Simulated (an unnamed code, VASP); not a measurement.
Au in VASP and in the unnamed code

The input INCAR:

```
ALGO     = Fast           # electronic algorithm
EDIFF    = 1E-7           # SCF threshold, eV
ENCUT    = 520            # plane-wave cutoff, eV
GGA      = PE             # functional
ISIF     = 2              # what is computed and relaxed
ISMEAR   = 0              # smearing method
LASPH    = T              # aspherical terms in the spheres
LCHARG   = F              # write CHGCAR
LREAL    = F              # projectors in reciprocal space
LWAVE    = F              # write WAVECAR
NBANDS   = 12             # bands
NELM     = 100            # most SCF steps
PREC     = Accurate       # precision mode
SIGMA    = 0.15           # smearing width, eV
```

The input KPOINTS:

```
k-points
0
Gamma
  24 24 24
```

POSCAR

```
Au
1.0
    0.0000000000      2.0790388404      2.1414100056
    2.0790388404      0.0000000000      2.1414100056
    2.0790388404      2.0790388404      0.0000000000
Au
1
Direct
    0.0000000000      0.0000000000      0.0000000000
```

Input for the unnamed code:

```yaml
crystal:
  lattice:
    - [0.0, 2.0790388404, 2.1414100056]
    - [2.0790388404, 0.0, 2.1414100056]
    - [2.0790388404, 2.0790388404, 0.0]
  atoms:
    - { symbol: Au, position: [0.0, 0.0, 0.0] }
basis:
  ecutwfc: 420
kpoints:
  mp_grid: { grid: [24, 24, 24] }
hamiltonian:
  xc: pbe
scf:
  occupations: { method: gaussian, width: 0.15 }
output:
  forces: true
  stress: true
  eigenvalues: true
  write_density: true
  write_potential: true
  elf: true
  volumetric_format: npy
```

Change from the starting cell: strain +0.000 along x and y, +0.030 along z, atoms carried along.

Alike in both runs: task single point; functional PBE; k mesh 24 × 24 × 24; occupations gaussian, width 0.15 eV; no spin polarisation.

|  | VASP | unnamed code |
| --- | --- | --- |
| version | VASP 6.6.1 | unnamed code |
| potentials or method | VASP PAW PBE potentials, release 64 (Au) | scalar-relativistic, plane waves, PAW |
| plane-wave cutoff (eV) | 520 | 420 |
| valence electrons in the cell | 11 | 19 |

|  | VASP | unnamed code | unnamed code less VASP |
| --- | --- | --- | --- |
| gap on the k mesh at the Fermi level (eV) | none | none | - |
| pressure (GPa) | -3.9 | -3.8 | +0.17 |
| traceless stress, the component that is largest in VASP (GPa) | -0.56 | -0.55 | +0.005 |

A gap of «none» marks a metal or a gap that the smearing closes. VASP's potentials hold 11 valence electrons a cell and the unnamed code's 19, so a difference there can come from the potentials and not from the codes.

Spin-orbit coupling is off throughout.

Cost of the runs:

|  | VASP | unnamed code |
| --- | --- | --- |
| wall time | not given | 9.7 s |
| run on | 1 core | 2 threads |
| processor | Intel Xeon 8259CL | Intel Xeon Platinum 8259CL (Skylake/Cascade Lake) |
| launch command | `mpirun -np 1 vasp_std > vasp.out` | `dft run input.yaml --threads 2 --pin off --max-ram 5120MiB --backend cpu --events-out ev --progress --plain --runs-dir out` |

Each time is that of a single run on a shared host, so it is rough. A run may also have computed things that aren't shown. The unnamed code was a development build. These times show the scale of the cost.
